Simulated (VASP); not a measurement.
ZrS2, 6 atoms in the cell. The cell holds a slab with vacuum, 6 atoms: a = 3.649 Å, b = 3.649 Å, c = 23.335 Å, α = 90.00°, β = 90.00°, γ = 120.00°. 

```yaml
Program: VASP 6.6.1
Task: single point
Functional: PBE
Dispersion: D3(BJ)
Potentials_or_basis: VASP PAW PBE potentials, release 64 (Zr_sv, S)
Cutoff: 400 eV
k_mesh: 9 × 9 × 1
Occupations: gaussian, width 0.05 eV
Spin: no spin polarisation
Dipole_correction: yes
Further_INCAR_settings: ALGO = Normal; EDIFF = 1e-06; NBANDS = 33; NELMDL = -8
```

Potentials or basis: VASP PAW PBE potentials, release 64 (Zr_sv, S).

Run with:

```sh
$ cat potpaw_PBE.64/Zr_sv/POTCAR potpaw_PBE.64/S/POTCAR > POTCAR
$ mpirun -np 1 vasp_std > vasp.out
```

Hardware: 1 thread of Intel Xeon 8259CL (shared host).

Task: Estimate the wall time of this run.

Result: Run time: 100 s on 1 thread of Intel Xeon 8259CL, with other jobs on the host, peak memory 0.32 GiB. Counts: scf iterations 26, k points 12.
